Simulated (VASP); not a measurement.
Input of a VASP 6.6.1 run:

INCAR

```
SYSTEM = Bi
PREC = Accurate ; ENCUT = 520
EDIFF = 1E-6 ; ISMEAR = 0
SIGMA = 0.15 ; LREAL = .False.
LASPH = .True. ; NELM = 100
ALGO = Fast ; ISIF = 2
LWAVE = .False. ; LCHARG = .False.
GGA = PS ; IVDW = 12
NBANDS = 14
```

The input KPOINTS:

```
regular mesh
0
Gamma
  18 18 18
  0 0 0
```

The input POSCAR:

```
Bi
1.0
   -1.8317423115      1.8317423115      2.2920591543
    1.8317423115     -1.8317423115      2.2920591543
    1.8317423115      1.8317423115     -2.2920591543
Bi
1
Direct
    0.0000000000      0.0000000000      0.0000000000
```

Potentials or basis: VASP PAW PBE potentials, release 64 (Bi_d).

Command:

```bash
$ cat potpaw_PBE.64/Bi_d/POTCAR > POTCAR
$ mpirun -np 1 vasp_std > vasp.out
```

**Question.** Predict the band gap on the k mesh.

**Answer.** Zero (an odd number of electrons rules out a gap without spin polarisation).

**Question.** What does it give for the dispersion energy per atom?

**Answer.** -0.530 eV.

**Question.** Estimate the pressure.

**Answer.** -4.0 GPa.

Stress tensor (GPa, compression positive):
```
-3.45  0.00  0.00
 0.00 -3.45  0.00
 0.00  0.00 -5.23
```

Caveat: the cell stands under tension; the PAW data sets were made with another functional, which shifts forces and pressure a little; spin-orbit coupling is left out, which moves the levels of the heavy elements.

Run time: the PBEsol+D3(BJ) single point behind this needed 3.1 min of wall time on one MPI rank of Intel Xeon Platinum 8375C (Ice Lake). The host was shared, so the time is rough.
